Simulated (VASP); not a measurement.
# In2SbAs: single point with PBEsol

Crystal: In2SbAs.

```
CELL_PARAMETERS angstrom
4.47019 0.00000 0.00000
-2.23510 3.87130 0.00000
0.00000 0.00000 7.36001
ATOMIC_POSITIONS crystal
As 0.66667 0.33333 0.00088
Sb 0.33333 0.66667 0.49751
In 0.66667 0.33333 0.64038
In 0.33333 0.66667 0.11123
```

```yaml
Program: VASP 6.6.1
Task: single point
Functional: PBEsol
Potentials_or_basis: VASP PAW PBE potentials, release 64 (As, Sb, In_d)
Cutoff: 500 eV
k_mesh: 6 × 6 × 2
Occupations: fermi-dirac, width 0.02 eV
Spin: no spin polarisation
```

| Quantity | Value |
| --- | --- |
| Pressure | -0.7 GPa |
| Largest force | 0.035 eV/Å |
| Band gap on the k mesh | zero (filled and empty bands touch) |

Forces on the atoms (eV/Å):
```
As   0.000  0.000  0.016
Sb   0.000  0.000 -0.035
In   0.000  0.000  0.013
In   0.000  0.000  0.006
```

Stress tensor (GPa, compression positive):
```
-0.61  0.00  0.00
 0.00 -0.61  0.00
 0.00  0.00 -0.75
```

Levels at points of the mesh, in eV from the Fermi level:
| k point | band 16 | band 17 | band 18 | band 19 | band 20 | band 21 |
| --- | --- | --- | --- | --- | --- | --- |
| (0.00, 0.00, 0.00) | -0.98 | -0.35 | 0.00 | 0.00 | 0.62 | 3.03 |
| (0.50, 0.00, 0.00) | -2.46 | -2.08 | -1.08 | 0.99 | 1.64 | 3.14 |
| (0.00, 0.00, 0.50) | -1.14 | -0.32 | -0.32 | 0.18 | 1.40 | 3.64 |
| (0.50, 0.00, 0.50) | -2.13 | -1.86 | -1.57 | 0.74 | 1.04 | 2.43 |

It took 67 s on 1 thread of Intel Xeon 8481C, with other jobs on the host, peak memory 0.26 GiB.

Caveat: the k points lie up to 0.43 Å⁻¹ apart; semilocal functionals underestimate gaps, and a narrow one can read as zero; the PAW data sets were made with another functional, which shifts forces and pressure a little; spin-orbit coupling is left out, which moves the levels of the heavy elements.
